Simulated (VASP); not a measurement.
# SiO2 (P3_221) in VASP: single point with r2SCAN

Aim: the single point of SiO2 with r2SCAN.

Everything below comes from runs of VASP 6.6.1. Logs are shortened: lines on timing, memory, paths and dates and some standing lists are left out, and cuts for length are marked.

### 1 The cell of the first run

Symmetry: P3_221, No. 154, trigonal system. The conventional cell has a = 4.921 Å, b = 4.921 Å, c = 5.417 Å, α = 90.00°, β = 90.00°, γ = 120.00°. Within 2.1 Å of Si (site symmetry 2) lie 4 O at 1.61 to 1.62 Å. Within 2.1 Å of O (site symmetry 1) lie 2 Si at 1.61 to 1.62 Å.

### 2 Single point, r2SCAN

POSCAR reads:

```
SiO2
1.0
    4.9207756807      0.0000000000      0.0000000000
   -2.4603878403      4.2615167458      0.0000000000
    0.0000000000      0.0000000000      5.4165648317
Si O
3 6
Direct
    0.4690101111      0.0000000000      0.6666666667
    0.0000000000      0.4690101111      0.3333333333
    0.5309898889      0.5309898889      0.0000000000
    0.4131937083      0.2689605314      0.7846348765
    0.7310394686      0.1442331769      0.4513015432
    0.8557668231      0.5868062917      0.1179682098
    0.2689605314      0.4131937083      0.2153651235
    0.1442331769      0.7310394686      0.5486984568
    0.5868062917      0.8557668231      0.8820317902
```

INCAR.step1 reads:

```
SYSTEM = SiO2
PREC     = Accurate       ! precision mode
ENCUT    = 660            ! plane-wave cutoff, eV
ISMEAR   = 0              ! smearing method
SIGMA    = 0.01           ! smearing width, eV
LREAL    = .FALSE.        ! projectors in reciprocal space
LASPH    = .TRUE.         ! aspherical terms in the spheres
NELM     = 120            ! most SCF steps
NBANDS   = 34             ! bands
GGA      = PE             ! functional
ALGO     = Normal         ! electronic algorithm
EDIFF    = 1E-5           ! SCF threshold, eV
LWAVE    = .TRUE.         ! write WAVECAR
LCHARG   = .FALSE.        ! write CHGCAR
GGA_COMPAT= .FALSE.
```

INCAR.step2 reads:

```
SYSTEM = SiO2
PREC     = Accurate       ! precision mode
ENCUT    = 660            ! plane-wave cutoff, eV
EDIFF    = 1E-6           ! SCF threshold, eV
ISMEAR   = 0              ! smearing method
SIGMA    = 0.01           ! smearing width, eV
LREAL    = .FALSE.        ! projectors in reciprocal space
LASPH    = .TRUE.         ! aspherical terms in the spheres
NELM     = 120            ! most SCF steps
ALGO     = Normal         ! electronic algorithm
ISIF     = 2              ! what is computed and relaxed
LWAVE    = .FALSE.        ! write WAVECAR
LCHARG   = .TRUE.         ! write CHGCAR
METAGGA  = R2SCAN         ! meta-GGA
LMIXTAU  = .TRUE.       
LELF     = .TRUE.         ! ELF
LVHAR    = .TRUE.       
NBANDS   = 34             ! bands
ISTART   = 1            
GGA_COMPAT= .FALSE.
```

KPOINTS reads:

```
regular mesh
0
G
  4 4 4
  0 0 0
```

Potentials or basis: VASP PAW PBE potentials, release 64 (Si, O).

On the command line:

```console
> cat potpaw_PBE.64/Si/POTCAR potpaw_PBE.64/O/POTCAR > POTCAR
> cp INCAR.step1 INCAR
> mpirun -np 1 vasp_std > vasp.out
> cp INCAR.step2 INCAR
> mpirun -np 1 vasp_std > vasp.out
```

OUTCAR:

```text
SYSTEM = SiO2
   PREC = Accurate
   ENCUT = 660
   EDIFF = 1E-6
   ISMEAR = 0
   LREAL = .FALSE.
   LASPH = .TRUE.
   NELM = 120
   ISIF = 2
   METAGGA = R2SCAN
   ISTART = 1

 ion  position               nearest neighbor table
   1  0.469  0.000  0.667-   4 1.61   8 1.61   9 1.62   5 1.62   3 3.06   3 3.06   2 3.06   2 3.06

   2  0.000  0.469  0.333-   7 1.61   5 1.61   6 1.62   8 1.62   3 3.06   3 3.06   1 3.06   1 3.06

   3  0.531  0.531  0.000-   9 1.61   6 1.61   4 1.62   7 1.62   1 3.06   1 3.06   2 3.06   2 3.06

   4  0.413  0.269  0.785-   1 1.61   3 1.62
   5  0.731  0.144  0.451-   2 1.61   1 1.62
   6  0.856  0.587  0.118-   3 1.61   2 1.62
   7  0.269  0.413  0.215-   2 1.61   3 1.62
   8  0.144  0.731  0.549-   1 1.61   2 1.62
   9  0.587  0.856  0.882-   3 1.61   1 1.62

  LATTYP: Found a hexagonal cell.
 ALAT       =     4.9207756807
 C/A-ratio  =     1.1007542679

  Lattice vectors:

 A1 = (   4.9207756807,   0.0000000000,   0.0000000000)
 A2 = (  -2.4603878403,   4.2615167458,   0.0000000000)
 A3 = (   0.0000000000,   0.0000000000,   5.4165648317)

Analysis of symmetry for initial positions (statically):
=====================================================================
 Subroutine PRICEL returns:
 Original cell was already a primitive cell.

 Routine SETGRP: Setting up the symmetry group for a
 hexagonal supercell.

 Subroutine GETGRP returns: Found  6 space group operations
 (whereof  2 operations were pure point group operations)
 out of a pool of 24 trial point group operations.

The static configuration has the point symmetry C_2 .
 The point group associated with its full space group is D_3 .

Analysis of symmetry for dynamics (positions and initial velocities):
=====================================================================
 Subroutine PRICEL returns:
 Original cell was already a primitive cell.

 Routine SETGRP: Setting up the symmetry group for a
 hexagonal supercell.

 Subroutine GETGRP returns: Found  6 space group operations
 (whereof  2 operations were pure point group operations)
 out of a pool of 24 trial point group operations.

The dynamic configuration has the point symmetry C_2 .
 The point group associated with its full space group is D_3 .

 Subroutine INISYM returns: Found  6 space group operations
 (whereof  2 operations are pure point group operations),
 and found     1 'primitive' translations

----------------------------------------------------------------------------------------

                                     Primitive cell

  volume of cell :     113.5852

  direct lattice vectors                    reciprocal lattice vectors
     4.920775681  0.000000000  0.000000000     0.203219993  0.117329118  0.000000000
    -2.460387840  4.261516746  0.000000000     0.000000000  0.234658235  0.000000000
     0.000000000  0.000000000  5.416564832     0.000000000  0.000000000  0.184618856

  length of vectors
     4.920775681  4.920775681  5.416564832     0.234658235  0.234658235  0.184618856

  position of ions in fractional coordinates (direct lattice)
     0.469010111  0.000000000  0.666666667
     1.000000000  0.469010111  0.333333333
     0.530989889  0.530989889  0.000000000
     0.413193708  0.268960531  0.784634877
     0.731039469  0.144233177  0.451301543
     0.855766823  0.586806292  0.117968210
     0.268960531  0.413193708  0.215365123
     0.144233177  0.731039469  0.548698457
     0.586806292  0.855766823  0.882031790

  ion indices of the primitive-cell ions
   primitive index   ion index
                 1           1
                 2           2
                 3           3
                 4           4
                 5           5
                 6           6
                 7           7
                 8           8
                 9           9

----------------------------------------------------------------------------------------

 KPOINTS: regular mesh

Automatic generation of k-mesh.
 Grid dimensions read from file:
 generate k-points for:    4    4    4

 Generating k-lattice:

  Cartesian coordinates                     Fractional coordinates (reciprocal lattice)
     0.050804998  0.029332279  0.000000000     0.250000000 -0.000000000  0.000000000
     0.000000000  0.058664559  0.000000000     0.000000000  0.250000000  0.000000000
     0.000000000  0.000000000  0.046154714     0.000000000  0.000000000  0.250000000

  Length of vectors
     0.058664559  0.058664559  0.046154714

  Shift w.r.t. Gamma in fractional coordinates (k-lattice)
     0.000000000  0.000000000  0.000000000

 Subroutine IBZKPT returns following result:
 ===========================================

 Found     13 irreducible k-points:

 Following reciprocal coordinates:
            Coordinates               Weight
  0.000000  0.000000  0.000000      1.000000
  0.250000 -0.000000  0.000000      6.000000
  0.500000 -0.000000  0.000000      3.000000
  0.250000  0.250000  0.000000      6.000000
  0.000000  0.000000  0.250000      2.000000
  0.250000 -0.000000  0.250000      6.000000
  0.000000  0.250000  0.250000      6.000000
  0.500000 -0.000000  0.250000      6.000000
  0.250000  0.250000  0.250000     12.000000
  0.000000  0.000000  0.500000      1.000000
  0.250000 -0.000000  0.500000      6.000000
  0.500000 -0.000000  0.500000      3.000000
  0.250000  0.250000  0.500000      6.000000
   k-points           NKPTS =     13   k-points in BZ     NKDIM =     13   number of bands    NBANDS=     34
   number of dos      NEDOS =    301   number of ions     NIONS =      9
   total plane-waves  NPLWV =  84672
   dimension x,y,z NGX =    42 NGY =   42 NGZ =   48
   dimension x,y,z NGXF=    84 NGYF=   84 NGZF=   96
   ions per type =               3   6
   NGX,Y,Z   is equivalent  to a cutoff of  14.19, 14.19, 14.73 a.u.
   NGXF,Y,Z  is equivalent  to a cutoff of  28.38, 28.38, 29.46 a.u.
 SYSTEM =  SiO2
   PREC   = accura    normal or accurate (medium, high low for compatibility)
   ISTART =      1    job   : 0-new  1-cont  2-samecut
   ICHARG =      0    charge: 1-file 2-atom 10-const
   ISPIN  =      1    spin polarized calculation?
   LNONCOLLINEAR =      F non collinear calculations
   LSORBIT =      F    spin-orbit coupling
   LASPH  =      T    aspherical Exc in radial PAW
   ENCUT  =  660.0 eV  48.51 Ry    6.96 a.u.  10.31 10.31 11.35*2*pi/ulx,y,z
   NELM   =    120;   NELMIN=  2; NELMDL=  0     # of ELM steps
   EDIFF  = 0.1E-05   stopping-criterion for ELM
   LREAL  =      F    real-space projection
   EDIFFG = 0.1E-04   stopping-criterion for IOM
   NSW    =      0    number of steps for IOM
   IBRION =     -1    ionic relax: 0-MD 1-quasi-New 2-CG
   NFREE  =      0    steps in history (QN), initial steepest desc. (CG)
   ISIF   =      2    stress and relaxation
   ISYM   =      2    0-nonsym 1-usesym 2-fastsym
   POTIM  = 0.5000    time-step for ionic-motion
   TEBEG  =    0.0;   TEEND  =   0.0 temperature during run
   PSTRESS=    0.0 pullay stress
   NELECT =      48.0000    total number of electrons
   NUPDOWN=      -1.0000    fix difference up-down
   EMIN   =  10.00;   EMAX   =-10.00  energy-range for DOS
   EFERMI =   0.00;   METHOD = LEGACY
   ISMEAR =     0;   SIGMA  =   0.01  broadening in eV -4-tet -1-fermi 0-gaus
   EFERMI_NEDOS =   21; number of points for ismear=-14 and -15
   IALGO  =     38    algorithm
   IMIX   =      4    mixing-type and parameters
     AMIX     =   0.40;   BMIX     =  1.00
     AMIX_MAG =   1.60;   BMIX_MAG =  1.00
  volume/ion in A,a.u.               =      12.62        85.17
  Fermi-wavevector in a.u.,A,eV,Ry     =   1.228517  2.321561 20.534664  1.509255
  Thomas-Fermi vector in A             =   2.363440
   LORBIT       =      0    0 simple, 1 ext, 2 COOP (PROOUT), +10 PAW based schemes
   METAGGA = R2SCAN    functional components
   LHFCALC =     F    Hartree Fock is set to
   AEXX    =    0.0000 exact exchange contribution
   IVDW    =     0    specifies the selected vdW correction
   LEPSILON=     F    determine dielectric tensor
   LRPA    =     F    only Hartree local field effects (RPA)
 non-spin polarized calculation
 Gauss-broadening in eV      SIGMA  =   0.01
  energy-cutoff  :      660.00
  volume of cell :      113.59
 maximum number of plane-waves:      4445
 NGX is ok and might be reduce to    42
   NGX = 21   NGY = 21   NGZ = 23

 number of electron      48.0000003 magnetization

 Free energy of the ion-electron system (eV)
  ---------------------------------------------------
  ext. energy  EPLUGINS =         0.00000000
  ---------------------------------------------------
  free energy    TOTEN  =       -89.47724958 eV

  energy without entropy =      -89.47724958  energy(sigma->0) =      -89.47724958

 E-fermi :   0.6980     XC(G=0):  -9.7002

 val. band max:        0.5765338376   @ k =   0.2500   0.2500   0.0000
 cond. band min:       7.2048859230   @ k =   0.0000   0.0000   0.0000
 fundamental gap:      6.6283520854
 Fermi energy:         0.6980081023

 k-point     1 :       0.0000    0.0000    0.0000
  band No.  band energies     occupation
      1     -19.7851      2.00000
      2     -18.2825      2.00000
      3     -18.2825      2.00000
      4     -17.6609      2.00000
      5     -17.6325      2.00000
      6     -17.6325      2.00000
[... 26 lines left out ...]
     33      14.1808      0.00000
     34      14.1808      0.00000

 k-point     2 :       0.2500   -0.0000    0.0000
  band No.  band energies     occupation
      1     -19.6078      2.00000
      2     -18.4801      2.00000
      3     -18.2586      2.00000
      4     -17.7048      2.00000
      5     -17.6629      2.00000
      6     -17.6414      2.00000
[... 26 lines left out ...]
     33      13.9562      0.00000
     34      14.0937      0.00000
[... 368 lines left out ...]
     33      12.9896      0.00000
     34      13.4336      0.00000

 k-point    13 :       0.2500    0.2500    0.5000
  band No.  band energies     occupation
      1     -19.2214      2.00000
      2     -18.8315      2.00000
      3     -18.3132      2.00000
      4     -17.7393      2.00000
      5     -17.6772      2.00000
      6     -17.6759      2.00000
[... 26 lines left out ...]
     33      12.8754      0.00000
     34      13.4922      0.00000

------------------------ aborting loop because EDIFF is reached ----------------------------------------

  FORCE on cell =-STRESS in cart. coord.  units (eV):
  Direction    XX          YY          ZZ          XY          YZ          ZX
  --------------------------------------------------------------------------------------
  -------------------------------------------------------------------------------------
  Total       -0.0685383     -0.0685383     -0.0338284     -0.0000000      0.0000000     -0.0000000
  in kB       -0.9667675     -0.9667675     -0.4771665     -0.0000000      0.0000000     -0.0000000
  external PRESSURE =      -0.8035672 kB  Pullay stress =       0.0000000 kB

 VOLUME and BASIS-vectors are now :
 -----------------------------------------------------------------------------
  energy-cutoff  :      660.00
  volume of cell :      113.59
      direct lattice vectors                 reciprocal lattice vectors
     4.920775681  0.000000000  0.000000000     0.203219993  0.117329118  0.000000000
    -2.460387840  4.261516746  0.000000000     0.000000000  0.234658235  0.000000000
     0.000000000  0.000000000  5.416564832     0.000000000  0.000000000  0.184618856

 POSITION                                       TOTAL-FORCE (eV/Angst)
 -----------------------------------------------------------------------------------
      2.30789      0.00000      3.61104        -0.018331      0.000000     -0.000000
     -1.15395      1.99869      1.80552         0.009165     -0.015875     -0.000000
      1.30644      2.26282      0.00000         0.009165      0.015875     -0.000000
      1.37149      1.14618      4.25003         0.007669      0.005158      0.003056
      3.24241      0.61465      2.44450        -0.008302      0.004063      0.003056
      2.76727      2.50068      0.63898         0.000632     -0.009221      0.003056
      0.30688      1.76083      1.16654         0.000632      0.009221     -0.003056
     -1.08890      3.11534      2.97206         0.007669     -0.005158     -0.003056
      0.78202      3.64686      4.77758        -0.008302     -0.004063     -0.003056
 -----------------------------------------------------------------------------------
    total drift:                                0.000000      0.000000      0.000000

  FREE ENERGIE OF THE ION-ELECTRON SYSTEM (eV)
  ---------------------------------------------------
  free  energy   TOTEN  =       -89.4772495791 eV

  energy  without entropy=      -89.4772495791  energy(sigma->0) =      -89.47724958
```

Run time: 7.9 min. Hardware: 1 thread of Oxide Virtual Turin-like, shared host; peak memory 0.29 GiB.

Results:

| Item | Value |
| --- | --- |
| Free energy | -89.4772 eV |
| Pressure | -0.1 GPa |
| Largest force | 0.018 eV/Å |
| Band gap on the k mesh | 6.63 eV (least direct gap 6.91 eV) |

Forces on the atoms (eV/Å):
```
Si  -0.018  0.000  0.000
Si   0.009 -0.016  0.000
Si   0.009  0.016  0.000
O    0.008  0.005  0.003
O   -0.008  0.004  0.003
O    0.001 -0.009  0.003
O    0.001  0.009 -0.003
O    0.008 -0.005 -0.003
O   -0.008 -0.004 -0.003
```

Caveat: the PAW data sets were made with another functional, which shifts forces and pressure a little.
